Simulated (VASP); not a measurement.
# Mo (Fd-3m) in VASP: notebook

Mo is run at these levels: PBE; tasks: electric field gradients.

Everything below comes from runs of VASP 6.6.1. Logs are shortened: lines on timing, memory, paths and dates and some standing lists are left out, and cuts for length are marked.

### Step 1. The cell of the first run

The structure is cubic, space group Fd-3m (No. 227). Conventional cell: a = 5.688 Å, b = 5.688 Å, c = 5.688 Å, α = 90.00°, β = 90.00°, γ = 90.00°. Mo (site symmetry -43m) has 4 Mo at 2.46 Å within 3.3 Å.

This isn't the form of Mo at room conditions, which is bcc.

### Step 2. Electric field gradients, PBE

Input file INCAR:

```
SYSTEM = Mo
PREC     = Accurate       ! precision mode
ENCUT    = 520            ! plane-wave cutoff, eV
EDIFF    = 1E-8           ! SCF threshold, eV
ISMEAR   = -1             ! smearing method
SIGMA    = 0.05           ! smearing width, eV
LREAL    = .False.        ! projectors in reciprocal space
LASPH    = .True.         ! aspherical terms in the spheres
NELM     = 80             ! most SCF steps
ALGO     = Normal         ! electronic algorithm
ISIF     = 2              ! what is computed and relaxed
LWAVE    = .False.        ! write WAVECAR
LCHARG   = .False.        ! write CHGCAR
GGA      = PE             ! functional
LEFG     = .True.       
NBANDS   = 21             ! bands
```

Input file KPOINTS:

```
regular mesh
0
Gamma
  11 11 11
  0 0 0
```

Input file POSCAR:

```
Mo
1.0
    0.0000000000      2.8440351594      2.8440351594
    2.8440351594      0.0000000000      2.8440351594
    2.8440351594      2.8440351594      0.0000000000
Mo
2
Direct
    0.0000000000      0.0000000000      0.0000000000
    0.2500000000      0.2500000000      0.2500000000
```

Potentials or basis: VASP PAW PBE potentials, release 64 (Mo_sv).

Command:

```sh
$ cat potpaw_PBE.64/Mo_sv/POTCAR > POTCAR
$ mpirun -np 1 vasp_std > vasp.out
```

OUTCAR:

```text
SYSTEM = Mo
   PREC = Accurate
   ENCUT = 520
   EDIFF = 1E-8
   ISMEAR = -1
   LREAL = .False.
   LASPH = .True.
   NELM = 80
   ISIF = 2
   GGA = PE

 ion  position               nearest neighbor table
   1  0.000  0.000  0.000-   2 2.46   2 2.46   2 2.46   2 2.46
   2  0.250  0.250  0.250-   1 2.46   1 2.46   1 2.46   1 2.46

  LATTYP: Found a face centered cubic cell.
 ALAT       =     5.6880703188

  Lattice vectors:

 A1 = (   0.0000000000,   2.8440351594,   2.8440351594)
 A2 = (   2.8440351594,   0.0000000000,   2.8440351594)
 A3 = (   2.8440351594,   2.8440351594,   0.0000000000)

Analysis of symmetry for initial positions (statically):
=====================================================================
 Subroutine PRICEL returns:
 Original cell was already a primitive cell.

 Routine SETGRP: Setting up the symmetry group for a
 face centered cubic supercell.

 Subroutine GETGRP returns: Found 48 space group operations
 (whereof 24 operations were pure point group operations)
 out of a pool of 48 trial point group operations.

The static configuration has the point symmetry T_d .
 The point group associated with its full space group is O_h .

Analysis of symmetry for dynamics (positions and initial velocities):
=====================================================================
 Subroutine PRICEL returns:
 Original cell was already a primitive cell.

 Routine SETGRP: Setting up the symmetry group for a
 face centered cubic supercell.

 Subroutine GETGRP returns: Found 48 space group operations
 (whereof 24 operations were pure point group operations)
 out of a pool of 48 trial point group operations.

The dynamic configuration has the point symmetry T_d .
 The point group associated with its full space group is O_h .

 Subroutine INISYM returns: Found 48 space group operations
 (whereof 24 operations are pure point group operations),
 and found     1 'primitive' translations

----------------------------------------------------------------------------------------

                                     Primitive cell

  volume of cell :      46.0082

  direct lattice vectors                    reciprocal lattice vectors
     0.000000000  2.844035159  2.844035159    -0.175806547  0.175806547  0.175806547
     2.844035159  0.000000000  2.844035159     0.175806547 -0.175806547  0.175806547
     2.844035159  2.844035159  0.000000000     0.175806547  0.175806547 -0.175806547

  length of vectors
     4.022073094  4.022073094  4.022073094     0.304505871  0.304505871  0.304505871

  position of ions in fractional coordinates (direct lattice)
     0.000000000  0.000000000  0.000000000
     0.250000000  0.250000000  0.250000000

  ion indices of the primitive-cell ions
   primitive index   ion index
                 1           1
                 2           2

----------------------------------------------------------------------------------------

 KPOINTS: regular mesh

Automatic generation of k-mesh.
 Grid dimensions read from file:
 generate k-points for:   11   11   11

 Generating k-lattice:

  Cartesian coordinates                     Fractional coordinates (reciprocal lattice)
    -0.015982413  0.015982413  0.015982413     0.090909091  0.000000000  0.000000000
     0.015982413 -0.015982413  0.015982413     0.000000000  0.090909091  0.000000000
     0.015982413  0.015982413 -0.015982413     0.000000000  0.000000000  0.090909091

  Length of vectors
     0.027682352  0.027682352  0.027682352

  Shift w.r.t. Gamma in fractional coordinates (k-lattice)
     0.000000000  0.000000000  0.000000000

 Subroutine IBZKPT returns following result:
 ===========================================

 Found     56 irreducible k-points:

 Following reciprocal coordinates:
            Coordinates               Weight
  0.000000  0.000000  0.000000      1.000000
  0.090909  0.000000  0.000000      8.000000
  0.181818  0.000000  0.000000      8.000000
  0.272727  0.000000  0.000000      8.000000
  0.363636  0.000000  0.000000      8.000000
  0.454545  0.000000  0.000000      8.000000
[... 16 lines left out ...]
 -0.272727  0.181818  0.000000     24.000000
 -0.181818  0.181818  0.000000     12.000000
 [... further k-points ...]
   k-points           NKPTS =     56   k-points in BZ     NKDIM =     56   number of bands    NBANDS=     21
   number of dos      NEDOS =    301   number of ions     NIONS =      2
   total plane-waves  NPLWV =  27000
   dimension x,y,z NGX =    30 NGY =   30 NGZ =   30
   dimension x,y,z NGXF=    60 NGYF=   60 NGZF=   60
   ions per type =               2
   NGX,Y,Z   is equivalent  to a cutoff of  12.40, 12.40, 12.40 a.u.
   NGXF,Y,Z  is equivalent  to a cutoff of  24.80, 24.80, 24.80 a.u.
 SYSTEM =  Mo
   PREC   = accura    normal or accurate (medium, high low for compatibility)
   ISTART =      0    job   : 0-new  1-cont  2-samecut
   ICHARG =      2    charge: 1-file 2-atom 10-const
   ISPIN  =      1    spin polarized calculation?
   LNONCOLLINEAR =      F non collinear calculations
   LSORBIT =      F    spin-orbit coupling
   LASPH  =      T    aspherical Exc in radial PAW
   ENCUT  =  520.0 eV  38.22 Ry    6.18 a.u.   7.48  7.48  7.48*2*pi/ulx,y,z
   NELM   =     80;   NELMIN=  2; NELMDL= -5     # of ELM steps
   EDIFF  = 0.1E-07   stopping-criterion for ELM
   LREAL  =      F    real-space projection
   EDIFFG = 0.1E-06   stopping-criterion for IOM
   NSW    =      0    number of steps for IOM
   IBRION =     -1    ionic relax: 0-MD 1-quasi-New 2-CG
   NFREE  =      0    steps in history (QN), initial steepest desc. (CG)
   ISIF   =      2    stress and relaxation
   ISYM   =      2    0-nonsym 1-usesym 2-fastsym
   POTIM  = 0.5000    time-step for ionic-motion
   TEBEG  =    0.0;   TEEND  =   0.0 temperature during run
   PSTRESS=    0.0 pullay stress
   NELECT =      28.0000    total number of electrons
   NUPDOWN=      -1.0000    fix difference up-down
   EMIN   =  10.00;   EMAX   =-10.00  energy-range for DOS
   EFERMI =   0.00;   METHOD = LEGACY
   ISMEAR =    -1;   SIGMA  =   0.05  broadening in eV -4-tet -1-fermi 0-gaus
   EFERMI_NEDOS =   21; number of points for ismear=-14 and -15
   IALGO  =     38    algorithm
   IMIX   =      4    mixing-type and parameters
     AMIX     =   0.40;   BMIX     =  1.00
     AMIX_MAG =   1.60;   BMIX_MAG =  1.00
  volume/ion in A,a.u.               =      23.00       155.24
  Fermi-wavevector in a.u.,A,eV,Ry     =   1.387339  2.621690 26.187257  1.924709
  Thomas-Fermi vector in A             =   2.511569
   LORBIT       =      0    0 simple, 1 ext, 2 COOP (PROOUT), +10 PAW based schemes
   GGA     = PE    functional components
   LHFCALC =     F    Hartree Fock is set to
   AEXX    =    0.0000 exact exchange contribution
   IVDW    =     0    specifies the selected vdW correction
   LEPSILON=     F    determine dielectric tensor
   LRPA    =     F    only Hartree local field effects (RPA)
 non-spin polarized calculation
  energy-cutoff  :      520.00
  volume of cell :       46.01
 maximum number of plane-waves:      1258
 NGX is ok and might be reduce to    30
   NGX = 15   NGY = 15   NGZ = 15

 number of electron      27.9999993 magnetization

 Free energy of the ion-electron system (eV)
  ---------------------------------------------------
  ext. energy  EPLUGINS =         0.00000000
  ---------------------------------------------------
  free energy    TOTEN  =       -17.42612529 eV

  energy without entropy =      -17.40343982  energy(sigma->0) =      -17.41478255

 E-fermi :   6.8918     XC(G=0): -10.8505

 val. band max:        6.8812292701   @ k =   0.3636   0.1818   0.0000
 cond. band min:       6.8920899599   @ k =  -0.2727   0.2727   0.0000
 fundamental gap:      0.0108606898
 Fermi energy:         6.8917517120

 k-point     1 :       0.0000    0.0000    0.0000
  band No.  band energies     occupation
      1     -53.5650      2.00000
      2     -52.8855      2.00000
      3     -27.9640      2.00000
      4     -27.9640      2.00000
      5     -27.9640      2.00000
      6     -26.8597      2.00000
[... 13 lines left out ...]
     20      18.2487      0.00000
     21      18.9982      0.00000

 k-point     2 :       0.0909    0.0000    0.0000
  band No.  band energies     occupation
      1     -53.5551      2.00000
      2     -52.8961      2.00000
      3     -27.9754      2.00000
      4     -27.9754      2.00000
      5     -27.9632      2.00000
      6     -26.8605      2.00000
[... 13 lines left out ...]
     20      17.5450      0.00000
     21      19.0514      0.00000

 k-point     3 :       0.1818    0.0000    0.0000
  band No.  band energies     occupation
      1     -53.5266      2.00000
      2     -52.9263      2.00000
      3     -28.0048      2.00000
      4     -28.0048      2.00000
      5     -27.9615      2.00000
      6     -26.8621      2.00000
[... 13 lines left out ...]
     20      16.7140      0.00000
     21      17.6522      0.00000

 k-point     4 :       0.2727    0.0000    0.0000
  band No.  band energies     occupation
      1     -53.4844      2.00000
      2     -52.9709      2.00000
      3     -28.0411      2.00000
      4     -28.0411      2.00000
      5     -27.9602      2.00000
      6     -26.8630      2.00000
[... 13 lines left out ...]
     20      14.9512      0.00000
     21      16.8910      0.00000

 k-point     5 :       0.3636    0.0000    0.0000
  band No.  band energies     occupation
      1     -53.4378      2.00000
      2     -53.0196      2.00000
      3     -28.0725      2.00000
      4     -28.0725      2.00000
      5     -27.9600      2.00000
      6     -26.8626      2.00000
[... 13 lines left out ...]
     20      13.0460      0.00000
     21      16.7084      0.00000
[... 382 lines left out ...]
     20      11.5314      0.00000
     21      15.1667      0.00000

 k-point    22 :      -0.3636    0.1818    0.0000
  band No.  band energies     occupation
      1     -53.3796      2.00000
      2     -53.0797      2.00000
      3     -28.1987      2.00000
      4     -28.1085      2.00000
      5     -27.7953      2.00000
      6     -27.0223      2.00000
[... 13 lines left out ...]
     20      12.1212      0.00000
     21      15.0007      0.00000

 k-point    23 :      -0.2727    0.1818    0.0000
  band No.  band energies     occupation
      1     -53.4220      2.00000
      2     -53.0359      2.00000
      3     -28.1724      2.00000
      4     -28.0753      2.00000
      5     -27.8342      2.00000
      6     -26.9845      2.00000
[... 13 lines left out ...]
     20      13.6874      0.00000
     21      15.1799      0.00000

 k-point    24 :      -0.1818    0.1818    0.0000
  band No.  band energies     occupation
      1     -53.4683      2.00000
      2     -52.9877      2.00000
      3     -28.1234      2.00000
      4     -28.0393      2.00000
      5     -27.8830      2.00000
      6     -26.9380      2.00000
[... 13 lines left out ...]
     20      15.5323      0.00000
     21      15.7410      0.00000

 [... further k-points ...]
[... 5 lines left out ...]
  --------------------------------------------------------------------------------------
  -------------------------------------------------------------------------------------
  Total        0.1101297      0.1101297      0.1101297      0.0000000     -0.0000000     -0.0000000
  in kB        3.8351316      3.8351316      3.8351316      0.0000000     -0.0000000     -0.0000000
  external PRESSURE =       3.8351316 kB  Pullay stress =       0.0000000 kB

 VOLUME and BASIS-vectors are now :
 -----------------------------------------------------------------------------
  energy-cutoff  :      520.00
  volume of cell :       46.01
      direct lattice vectors                 reciprocal lattice vectors
     0.000000000  2.844035159  2.844035159    -0.175806547  0.175806547  0.175806547
     2.844035159  0.000000000  2.844035159     0.175806547 -0.175806547  0.175806547
     2.844035159  2.844035159  0.000000000     0.175806547  0.175806547 -0.175806547

 POSITION                                       TOTAL-FORCE (eV/Angst)
 -----------------------------------------------------------------------------------
      0.00000      0.00000      0.00000         0.000000      0.000000      0.000000
      1.42202      1.42202      1.42202        -0.000000     -0.000000     -0.000000
 -----------------------------------------------------------------------------------
    total drift:                                0.000000     -0.000000      0.000000

  FREE ENERGIE OF THE ION-ELECTRON SYSTEM (eV)
  ---------------------------------------------------
  free  energy   TOTEN  =       -17.4261252892 eV

  energy  without entropy=      -17.4034398193  energy(sigma->0) =      -17.41478255

 Electric field gradients (V/A^2)
---------------------------------------------------------------------
 ion       V_xx      V_yy      V_zz      V_xy      V_xz      V_yz
---------------------------------------------------------------------
   1      -0.000    -0.000     0.000    -0.000    -0.000    -0.000
   2      -0.000     0.000     0.000    -0.000    -0.000    -0.000
---------------------------------------------------------------------

 Electric field gradients after diagonalization (V/A^2)
 (convention: |V_zz| > |V_xx| > |V_yy|)
----------------------------------------------------------------------
 ion       V_xx      V_yy      V_zz     asymmetry (V_yy - V_xx)/ V_zz
----------------------------------------------------------------------
   1       0.000     0.000    -0.000       0.000
   2       0.000     0.000    -0.000       0.000
----------------------------------------------------------------------

           NMR quadrupolar parameters

 Cq : quadrupolar parameter    Cq=e*Q*V_zz/h
 eta: asymmetry parameters     (V_yy - V_xx)/ V_zz
 Q  : nuclear electric quadrupole moment in mb (millibarn)
----------------------------------------------------------------------
 ion       Cq(MHz)       eta       Q (mb)
----------------------------------------------------------------------
   1      -0.000       0.000       1.000
   2      -0.000       0.000       1.000
----------------------------------------------------------------------
```

Run time: 83 s. Hardware: 1 thread of Intel Xeon 8259CL, shared host; peak memory 0.19 GiB.

What came out:

```
Free energy                             : -17.4261 eV
Pressure                                : 0.4 GPa
Band gap on the k mesh                  : zero (bands 14 and 15 overlap by 0.46 eV)
Largest electric field gradient by atom : zero within the noise of the run
```

Levels at points of the mesh, in eV from the Fermi level:
```tsv
k point	band 11	band 12	band 13	band 14	band 15	band 16	band 17	band 18
(0.00, 0.00, 0.00)	-2.21	-1.34	-1.34	-1.34	1.30	1.30	1.30	4.34
```

(Part 1 of 2 ends here.)
